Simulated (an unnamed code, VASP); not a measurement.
# Two plane-wave programs on HfTeSe

The input POSCAR:

```
HfTeSe
1.0
    4.0482231230      0.0000000000      0.0000000000
   -2.0241115615      3.3710231391      0.0000000000
    0.0000000000      0.0000000000     31.0796454928
Hf Se Te
1 1 1
Direct
   -0.0005165486     -0.0010330972      0.2936505665
    0.3364557807      0.6729115614      0.3391031595
    0.6640607679      0.3281215359      0.2359820519
```

INCAR.step1

```
SYSTEM = HfTeSe
ALGO = Normal
DIPOL = 0.5 0.5 0.290
EDIFF = 1E-4
ENCUT = 520
GGA = PE
IDIPOL = 3
ISMEAR = 0
LASPH = .TRUE.
LCHARG = .FALSE.
LDIPOL = .TRUE.
LREAL = .FALSE.
LWAVE = .TRUE.
NBANDS = 18
NELM = 80
PREC = Accurate
SIGMA = 0.01
```

Contents of INCAR.step2:

```
SYSTEM = HfTeSe
ALGO = Normal
DIPOL = 0.5 0.5 0.290
EDIFF = 1E-7
ENCUT = 520
IDIPOL = 3
ISIF = 2
ISMEAR = 0
ISTART = 1
LASPH = .TRUE.
LCHARG = .FALSE.
LDIPOL = .TRUE.
LMIXTAU = .TRUE.
LREAL = .FALSE.
LWAVE = .FALSE.
METAGGA = R2SCAN
NBANDS = 18
NELM = 80
PREC = Accurate
SIGMA = 0.01
```

The input KPOINTS:

```
k-points
0
G
  12 12 1
  0 0 0
```

Input for the unnamed code:

```yaml
crystal:
  lattice:
    - [4.048223123, 0.0, 0.0]
    - [-2.0241115615, 3.3710231391, 0.0]
    - [0.0, 0.0, 31.0796454928]
  atoms:
    - { symbol: Hf, position: [-0.0005165486, -0.0010330972, 0.2936505665] }
    - { symbol: Se, position: [0.3364557807, 0.6729115614, 0.3391031595] }
    - { symbol: Te, position: [0.6640607679, 0.3281215359, 0.2359820519] }
  periodic: [true, true, false]
kpoints:
  mp_grid: { grid: [12, 12, 1] }
  band_path:
    path: [[0.0, 0.0, 0.0], [0.5, 0.0, 0.0], [0.3333333333, 0.3333333333, 0.0]]
    npoints: 1
hamiltonian:
  xc: r2scan
scf:
  occupations: { method: fixed }
  n_extra_bands: 4
output:
  forces: true
  stress: true
  eigenvalues: true
```

Change from the starting cell: uniaxial_x strain +4.0%.

Alike in both runs: task single point; functional r2SCAN; k mesh 12 × 12 × 1; no spin polarisation.

|  | VASP | unnamed code |
| --- | --- | --- |
| version | VASP 6.6.1 | unnamed code |
| potentials or method | VASP PAW PBE potentials, release 64 (Hf_pv, Se, Te) | plane waves, PAW |
| plane-wave cutoff (eV) | 520 | 500 |
| occupations | gaussian, width 0.01 eV | fixed |
| valence electrons in the cell | 22 | 58 |

The unnamed code gave:

| Quantity | Value |
| --- | --- |
| gap on the k mesh at the Fermi level (eV) | 0.44 |
| rms of the force components (eV/Å) | 0.003 |

Problem. What did VASP give for the same quantities?

Solution. gap on the k mesh at the Fermi level (eV): 0.44; rms of the force components (eV/Å): 0.025.

VASP's potentials were made for PBE, not for r2SCAN. Atom by atom the forces differ by 0.025 eV/Å (rms over components). VASP's potentials hold 22 valence electrons a cell and the unnamed code's 58, so a difference there can come from the potentials and not from the codes.

Neither program's run includes spin-orbit coupling.

Time and hardware:

- unnamed code: 47 s of wall time on 4 threads of an Arm Neoverse V1, started by `dft run input.yaml --threads 4 --pin off --max-ram 5529MiB --backend cpu --events-out ev --progress --plain --runs-dir out`.

Each run was timed once on a host shared with other jobs, which can slow it. A run may also have computed things that aren't shown. The unnamed code was a development build. These times show the scale of the cost.
